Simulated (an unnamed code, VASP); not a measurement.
As2Se in VASP and in the unnamed code

```
As Se
1.0
    -2.65747    2.65747    2.52218
     2.65747   -2.65747    2.52218
     2.65747    2.65747   -2.52218
As Se
2 1
Direct
  0.75000 0.25000 0.50000
  0.25000 0.75000 0.50000
  0.00000 0.00000 0.00000
```

Alike in both runs: task relaxation of cell and atoms; functional PBE; k mesh 12 × 12 × 12; occupations gaussian, width 0.1 eV; no spin polarisation.

```csv
,VASP,unnamed code
version,VASP 6.6.1,unnamed code
potentials or method,"VASP PAW PBE potentials, release 64 (As, Se), cutoff 500 eV","scalar-relativistic, plane waves, PAW"
valence electrons in the cell,16,46
```

```tsv
	VASP	unnamed code	unnamed code less VASP
gap on the k mesh at the Fermi level, each at its own relaxed structure (eV)	none	none	-
relaxed volume (Å³/atom)	23.80	23.80	-0.001
relaxed cell length with the largest relative difference (Å)	4.527	4.527	-0.0001
```

A gap of «none» marks a metal or a gap that the smearing closes. VASP's potentials hold 16 valence electrons a cell and the unnamed code's 46, so a difference there can come from the potentials and not from the codes.

Time and hardware:

|  | VASP | unnamed code |
| --- | --- | --- |
| wall time | not given | 142 s |
| run on | 1 core | 1 thread |
| processor | Intel Xeon 8259CL | Intel Xeon Platinum 8259CL (Skylake/Cascade Lake) |
| launch command | `mpirun -np 1 vasp_std > vasp.out` | `dft run input.yaml --threads 1 --pin off --max-ram 2560MiB --backend cpu --events-out ev --progress --plain --runs-dir out` |

Each run was timed once on a shared host, so it is rough. The unnamed code's time covers its whole relaxation, of 5 steps. The unnamed code was a development build. These times show the scale of the cost.
